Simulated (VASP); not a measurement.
Input of a VASP 6.6.1 run:

Contents of INCAR:

```
PREC = Accurate
ENCUT = 600
EDIFF = 1E-6
ISMEAR = 0
SIGMA = 0.05
LREAL = F
LASPH = T
NELM = 200
ALGO = Normal
ISIF = 2
LWAVE = F
LCHARG = F
ISPIN = 2
MAGMOM = 6.08 -0.09
LORBIT = 11
LMAXMIX = 6
LDAU = T
LDAUTYPE = 2
LDAUL = 3 -1
LDAUU = 2 0
LDAUJ = 0 0
LDAUPRINT = 1
GGA = PS
NBANDS = 22
GGA_COMPAT = F
```

KPOINTS

```
Automatic mesh
0
Gamma
  7 7 7
```

Contents of POSCAR:

```
SmO
1.0
    0.0000000000      2.5159987300      2.5159987300
    2.5159987300      0.0000000000      2.5159987300
    2.5159987300      2.5159987300      0.0000000000
Sm O
1 1
Direct
    0.5000000000      0.5000000000      0.5000000000
    0.0000000000      0.0000000000      0.0000000000
```

Potentials or basis: VASP PAW PBE potentials, release 64 (Sm, O).

The run is started by

```sh
$ cat potpaw_PBE.64/Sm/POTCAR potpaw_PBE.64/O/POTCAR > POTCAR
$ mpirun -np 1 vasp_std > vasp.out
```

(1) Estimate the pressure.

(2) Predict the site moments.

(3) What does it give for the net moment?

Answers

(1) -4.0 GPa.

(2) Sm +5.54; O -0.11 μB.

(3) 5.90 μB per cell.

Caveat: the magnetic or orbital state may not be the lowest; the cell stands under tension; the PAW data sets were made with another functional, which shifts forces and pressure a little.

Time and hardware: the PBEsol+U single point behind this (2 atoms in its input) took 79 s of wall time on one MPI rank of Intel Xeon 8481C. The host was shared with other jobs.
